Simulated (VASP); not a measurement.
# W (Im-3m) in VASP: single point with PBE

Aim: the single point of W with PBE.

Program: VASP 6.6.1. These are calculated values, not measurements. Logs are shortened: lines on timing, memory, paths and dates and some standing lists are left out, and cuts for length are marked.

## Step 1: The cell of the first run

Symmetry: Im-3m, No. 229, cubic system. Conventional cell: a = 3.184 Å, b = 3.184 Å, c = 3.184 Å, α = 90.00°, β = 90.00°, γ = 90.00°. Within 3.6 Å of W (site symmetry m-3m) lie 14 W at 2.76 to 3.18 Å.

## Step 2: Single point, PBE

File INCAR:

```
  PREC = Accurate
  ENCUT = 500
  EDIFF = 1E-6
  ISMEAR = 0
  SIGMA = 0.1
  LREAL = False
  LASPH = True
  NELM = 120
  ALGO = Normal
  ISIF = 2
  LWAVE = False
  LCHARG = False
  GGA = PE
  NBANDS = 13
  GGA_COMPAT = False
```

File KPOINTS:

```
Automatic mesh
0
Gamma
  18 18 18
```

File POSCAR:

```
W
1.0
   -1.5918580605      1.5918580605      1.5918580605
    1.5918580605     -1.5918580605      1.5918580605
    1.5918580605      1.5918580605     -1.5918580605
W
1
Direct
    0.0000000000      0.0000000000      0.0000000000
```

Potentials or basis: VASP PAW PBE potentials, release 64 (W_sv).

Launch:

```sh
> cat potpaw_PBE.64/W_sv/POTCAR > POTCAR
> mpirun -np 1 vasp_std > vasp.out
```

OUTCAR:

```text
PREC = Accurate
   ENCUT = 500
   EDIFF = 1E-6
   ISMEAR = 0
   LREAL = False
   LASPH = True
   NELM = 120
   ISIF = 2
   GGA = PE

 ion  position               nearest neighbor table
   1  0.000  0.000  0.000-

  LATTYP: Found a body centered cubic cell.
 ALAT       =     3.1837161210

  Lattice vectors:

 A1 = (  -1.5918580605,   1.5918580605,   1.5918580605)
 A2 = (   1.5918580605,  -1.5918580605,   1.5918580605)
 A3 = (   1.5918580605,   1.5918580605,  -1.5918580605)

Analysis of symmetry for initial positions (statically):
=====================================================================
 Subroutine PRICEL returns:
 Original cell was already a primitive cell.

 Routine SETGRP: Setting up the symmetry group for a
 body centered cubic supercell.

 Subroutine GETGRP returns: Found 48 space group operations
 (whereof 48 operations were pure point group operations)
 out of a pool of 48 trial point group operations.

The static configuration has the point symmetry O_h .

Analysis of symmetry for dynamics (positions and initial velocities):
=====================================================================
 Subroutine PRICEL returns:
 Original cell was already a primitive cell.

 Routine SETGRP: Setting up the symmetry group for a
 body centered cubic supercell.

 Subroutine GETGRP returns: Found 48 space group operations
 (whereof 48 operations were pure point group operations)
 out of a pool of 48 trial point group operations.

The dynamic configuration has the point symmetry O_h .

 Subroutine INISYM returns: Found 48 space group operations
 (whereof 48 operations are pure point group operations),
 and found     1 'primitive' translations

----------------------------------------------------------------------------------------

                                     Primitive cell

  volume of cell :      16.1352

  direct lattice vectors                    reciprocal lattice vectors
    -1.591858060  1.591858060  1.591858060     0.000000000  0.314098356  0.314098356
     1.591858060 -1.591858060  1.591858060     0.314098356  0.000000000  0.314098356
     1.591858060  1.591858060 -1.591858060     0.314098356  0.314098356  0.000000000

  length of vectors
     2.757179039  2.757179039  2.757179039     0.444202155  0.444202155  0.444202155

  position of ions in fractional coordinates (direct lattice)
     0.000000000  0.000000000  0.000000000

  ion indices of the primitive-cell ions
   primitive index   ion index
                 1           1

----------------------------------------------------------------------------------------

 KPOINTS: Automatic mesh

Automatic generation of k-mesh.
 Grid dimensions read from file:
 generate k-points for:   18   18   18

 Generating k-lattice:

  Cartesian coordinates                     Fractional coordinates (reciprocal lattice)
     0.000000000  0.017449909  0.017449909     0.055555556  0.000000000  0.000000000
     0.017449909  0.000000000  0.017449909     0.000000000  0.055555556  0.000000000
     0.017449909  0.017449909  0.000000000     0.000000000  0.000000000  0.055555556

  Length of vectors
     0.024677898  0.024677898  0.024677898

  Shift w.r.t. Gamma in fractional coordinates (k-lattice)
     0.000000000  0.000000000  0.000000000

 Subroutine IBZKPT returns following result:
 ===========================================

 Found    195 irreducible k-points:

 Following reciprocal coordinates:
            Coordinates               Weight
  0.000000  0.000000  0.000000      1.000000
  0.055556  0.000000  0.000000     12.000000
  0.111111  0.000000  0.000000     12.000000
  0.166667  0.000000  0.000000     12.000000
  0.222222  0.000000  0.000000     12.000000
  0.277778  0.000000  0.000000     12.000000
[... 16 lines left out ...]
  0.333333  0.111111 -0.000000     48.000000
  0.388889  0.111111  0.000000     48.000000
 [... further k-points ...]
   k-points           NKPTS =    195   k-points in BZ     NKDIM =    195   number of bands    NBANDS=     13
   number of dos      NEDOS =    301   number of ions     NIONS =      1
   total plane-waves  NPLWV =   8000
   dimension x,y,z NGX =    20 NGY =   20 NGZ =   20
   dimension x,y,z NGXF=    40 NGYF=   40 NGZF=   40
   ions per type =               1
   NGX,Y,Z   is equivalent  to a cutoff of  12.06, 12.06, 12.06 a.u.
   NGXF,Y,Z  is equivalent  to a cutoff of  24.12, 24.12, 24.12 a.u.
 SYSTEM =  unknown system
   PREC   = accura    normal or accurate (medium, high low for compatibility)
   ISTART =      0    job   : 0-new  1-cont  2-samecut
   ICHARG =      2    charge: 1-file 2-atom 10-const
   ISPIN  =      1    spin polarized calculation?
   LNONCOLLINEAR =      F non collinear calculations
   LSORBIT =      F    spin-orbit coupling
   LASPH  =      T    aspherical Exc in radial PAW
   ENCUT  =  500.0 eV  36.75 Ry    6.06 a.u.   5.03  5.03  5.03*2*pi/ulx,y,z
   NELM   =    120;   NELMIN=  2; NELMDL= -5     # of ELM steps
   EDIFF  = 0.1E-05   stopping-criterion for ELM
   LREAL  =      F    real-space projection
   EDIFFG = 0.1E-04   stopping-criterion for IOM
   NSW    =      0    number of steps for IOM
   IBRION =     -1    ionic relax: 0-MD 1-quasi-New 2-CG
   NFREE  =      0    steps in history (QN), initial steepest desc. (CG)
   ISIF   =      2    stress and relaxation
   ISYM   =      2    0-nonsym 1-usesym 2-fastsym
   POTIM  = 0.5000    time-step for ionic-motion
   TEBEG  =    0.0;   TEEND  =   0.0 temperature during run
   PSTRESS=    0.0 pullay stress
   NELECT =      14.0000    total number of electrons
   NUPDOWN=      -1.0000    fix difference up-down
   EMIN   =  10.00;   EMAX   =-10.00  energy-range for DOS
   EFERMI =   0.00;   METHOD = LEGACY
   ISMEAR =     0;   SIGMA  =   0.10  broadening in eV -4-tet -1-fermi 0-gaus
   EFERMI_NEDOS =   21; number of points for ismear=-14 and -15
   IALGO  =     38    algorithm
   IMIX   =      4    mixing-type and parameters
     AMIX     =   0.40;   BMIX     =  1.00
     AMIX_MAG =   1.60;   BMIX_MAG =  1.00
  volume/ion in A,a.u.               =      16.14       108.89
  Fermi-wavevector in a.u.,A,eV,Ry     =   1.561444  2.950702 33.172479  2.438108
  Thomas-Fermi vector in A             =   2.664509
   LORBIT       =      0    0 simple, 1 ext, 2 COOP (PROOUT), +10 PAW based schemes
   GGA     = PE    functional components
   LHFCALC =     F    Hartree Fock is set to
   AEXX    =    0.0000 exact exchange contribution
   IVDW    =     0    specifies the selected vdW correction
   LEPSILON=     F    determine dielectric tensor
   LRPA    =     F    only Hartree local field effects (RPA)
 non-spin polarized calculation
 Gauss-broadening in eV      SIGMA  =   0.10
  energy-cutoff  :      500.00
  volume of cell :       16.14
 maximum number of plane-waves:       420
   NGX =  9   NGY =  9   NGZ =  9

 number of electron      14.0000000 magnetization

 Free energy of the ion-electron system (eV)
  ---------------------------------------------------
  ext. energy  EPLUGINS =         0.00000000
  ---------------------------------------------------
  free energy    TOTEN  =       -12.95107999 eV

  energy without entropy =      -12.94750700  energy(sigma->0) =      -12.94929350

 E-fermi :  11.1874     XC(G=0): -13.5400

 val. band max:       11.1832962071   @ k =  -0.2778   0.3333   0.2222
 cond. band min:      11.1995624258   @ k =   0.5000   0.5000   0.2222
 fundamental gap:      0.0162662187
 Fermi energy:        11.1874328592

 k-point     1 :       0.0000    0.0000    0.0000
  band No.  band energies     occupation
      1     -63.0132      2.00000
      2     -26.6011      2.00000
      3     -26.6011      2.00000
      4     -26.6011      2.00000
      5       1.6497      2.00000
      6       9.9916      2.00000
      7       9.9916      2.00000
      8       9.9916      2.00000
      9      13.4104      0.00000
     10      13.4104      0.00000
     11      25.6647      0.00000
     12      25.6647      0.00000
     13      25.6647      0.00000

 k-point     2 :       0.0556    0.0000    0.0000
  band No.  band energies     occupation
      1     -63.0096      2.00000
      2     -26.6407      2.00000
      3     -26.6135      2.00000
      4     -26.6013      2.00000
      5       1.7964      2.00000
      6       9.9023      2.00000
      7       9.9718      2.00000
      8      10.1325      2.00000
      9      13.2668      0.00000
     10      13.4113      0.00000
     11      25.7901      0.00000
     12      25.9146      0.00000
     13      26.0227      0.00000

 k-point     3 :       0.1111    0.0000    0.0000
  band No.  band energies     occupation
      1     -62.9989      2.00000
      2     -26.7534      2.00000
      3     -26.6490      2.00000
      4     -26.6018      2.00000
      5       2.2207      2.00000
      6       9.6556      2.00000
      7       9.8859      2.00000
      8      10.5511      2.00000
      9      12.9584      0.00000
     10      13.4209      0.00000
     11      26.1032      0.00000
     12      26.6414      0.00000
     13      26.9346      0.00000
[... 305 lines left out ...]
 k-point    23 :       0.3333    0.1111   -0.0000
  band No.  band energies     occupation
      1     -62.8995      2.00000
      2     -27.6572      2.00000
      3     -26.9885      2.00000
      4     -26.6597      2.00000
      5       5.4474      2.00000
      6       7.9935      2.00000
      7       9.8630      2.00000
      8      13.0950      0.00000
      9      14.2491      0.00000
     10      16.4439      0.00000
     11      22.9930      0.00000
     12      24.4132      0.00000
     13      28.7473      0.00000

 k-point    24 :       0.3889    0.1111    0.0000
  band No.  band energies     occupation
      1     -62.8892      2.00000
      2     -27.7406      2.00000
      3     -27.0299      2.00000
      4     -26.6610      2.00000
      5       5.4550      2.00000
      6       7.8546      2.00000
      7      10.5750      2.00000
      8      13.1764      0.00000
      9      14.4706      0.00000
     10      17.4635      0.00000
     11      21.8627      0.00000
     12      23.6646      0.00000
     13      27.7455      0.00000

 [... further k-points ...]

------------------------ aborting loop because EDIFF is reached ----------------------------------------

  FORCE on cell =-STRESS in cart. coord.  units (eV):
  Direction    XX          YY          ZZ          XY          YZ          ZX
  --------------------------------------------------------------------------------------
  -------------------------------------------------------------------------------------
  Total        0.0433484      0.0433484      0.0433484      0.0000000      0.0000000      0.0000000
  in kB        4.3043840      4.3043840      4.3043840      0.0000000      0.0000000      0.0000000
  external PRESSURE =       4.3043840 kB  Pullay stress =       0.0000000 kB

 VOLUME and BASIS-vectors are now :
 -----------------------------------------------------------------------------
  energy-cutoff  :      500.00
  volume of cell :       16.14
      direct lattice vectors                 reciprocal lattice vectors
    -1.591858060  1.591858060  1.591858060     0.000000000  0.314098356  0.314098356
     1.591858060 -1.591858060  1.591858060     0.314098356  0.000000000  0.314098356
     1.591858060  1.591858060 -1.591858060     0.314098356  0.314098356  0.000000000

 POSITION                                       TOTAL-FORCE (eV/Angst)
 -----------------------------------------------------------------------------------
      0.00000      0.00000      0.00000         0.000000      0.000000     -0.000000
 -----------------------------------------------------------------------------------
    total drift:                                0.000000     -0.000000      0.000000

  FREE ENERGIE OF THE ION-ELECTRON SYSTEM (eV)
  ---------------------------------------------------
  free  energy   TOTEN  =       -12.9510799916 eV

  energy  without entropy=      -12.9475070020  energy(sigma->0) =      -12.94929350
```

It took 20 s on 1 thread of Intel Xeon (Emerald Rapids), shared host; peak memory 0.15 GiB.

What came out:

```yaml
Free_energy: -12.9511 eV
Pressure: 0.4 GPa
Band_gap_on_the_k_mesh: zero (bands 7 and 8 overlap by 6.24 eV)
```

Caveat: spin-orbit coupling is left out, which moves the levels of the heavy elements.
